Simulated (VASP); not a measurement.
Input of a VASP 6.6.1 run:

File INCAR:

```
PREC     = Accurate       # precision mode
ENCUT    = 400            # plane-wave cutoff, eV
EDIFF    = 1E-6           # SCF threshold, eV
ISMEAR   = -1             # smearing method
SIGMA    = 0.01           # smearing width, eV
LREAL    = Auto         
LASPH    = True           # aspherical terms in the spheres
NELM     = 120            # most SCF steps
ALGO     = Normal         # electronic algorithm
ISIF     = 2              # what is computed and relaxed
LWAVE    = False          # write WAVECAR
LCHARG   = False          # write CHGCAR
GGA      = PE             # functional
NBANDS   = 160            # bands
NELECT   = 278.0        
GGA_COMPAT= False
```

Contents of KPOINTS:

```
Automatic mesh
0
Gamma
  1 1 1
  0.25 0.25 0.25
```

POSCAR

```
NaGa15As15
1.0
   -5.6649742041      5.6649742041     -5.6649742041
    5.6649742041      5.6649742041      5.6649742041
    5.6649742041     -5.6649742041     -5.6649742041
Ga Na As
15 1 15
Direct
    0.0000000000      0.0000000000      0.0000000000
    0.0000000000      0.2500000000      0.7500000000
    0.0000000000      0.5000000000      0.5000000000
    0.0000000000      0.7500000000      0.2500000000
    0.2500000000      0.0000000000      0.7500000000
    0.2500000000      0.5000000000      0.2500000000
    0.2500000000      0.7500000000      0.0000000000
    0.5000000000      0.0000000000      0.5000000000
    0.5000000000      0.2500000000      0.2500000000
    0.5000000000      0.5000000000      0.0000000000
    0.5000000000      0.7500000000      0.7500000000
    0.7500000000      0.0000000000      0.2500000000
    0.7500000000      0.2500000000      0.0000000000
    0.7500000000      0.5000000000      0.7500000000
    0.7500000000      0.7500000000      0.5000000000
    0.2500000000      0.2500000000      0.5000000000
    0.0000000000      0.0000000000      0.7500000000
    0.0000000000      0.5000000000      0.2500000000
    0.0000000000      0.7500000000      0.0000000000
    0.2500000000      0.0000000000      0.5000000000
    0.2500000000      0.2500000000      0.2500000000
    0.2500000000      0.5000000000      0.0000000000
    0.2500000000      0.7500000000      0.7500000000
    0.5000000000      0.0000000000      0.2500000000
    0.5000000000      0.2500000000      0.0000000000
    0.5000000000      0.5000000000      0.7500000000
    0.5000000000      0.7500000000      0.5000000000
    0.7500000000      0.0000000000      0.0000000000
    0.7500000000      0.2500000000      0.7500000000
    0.7500000000      0.5000000000      0.5000000000
    0.7500000000      0.7500000000      0.2500000000
```

Potentials or basis: VASP PAW PBE potentials, release 64 (Ga_d, Na_pv, As).

Launch:

```sh
$ cat potpaw_PBE.64/Ga_d/POTCAR potpaw_PBE.64/Na_pv/POTCAR potpaw_PBE.64/As/POTCAR > POTCAR
$ mpirun -np 1 vasp_std > vasp.out
```

(1) Estimate the largest force.

Results:

(1) 1.835 eV/Å.

Caveat: the k points lie up to 0.78 Å⁻¹ apart; the cell carries a net charge on a neutralising background, which shifts energy and pressure.

Cost: the PBE single point behind this (31 atoms in its input) needed 2.5 min on one MPI rank of Intel Xeon Platinum 8375C (Ice Lake). The host was shared with other jobs.
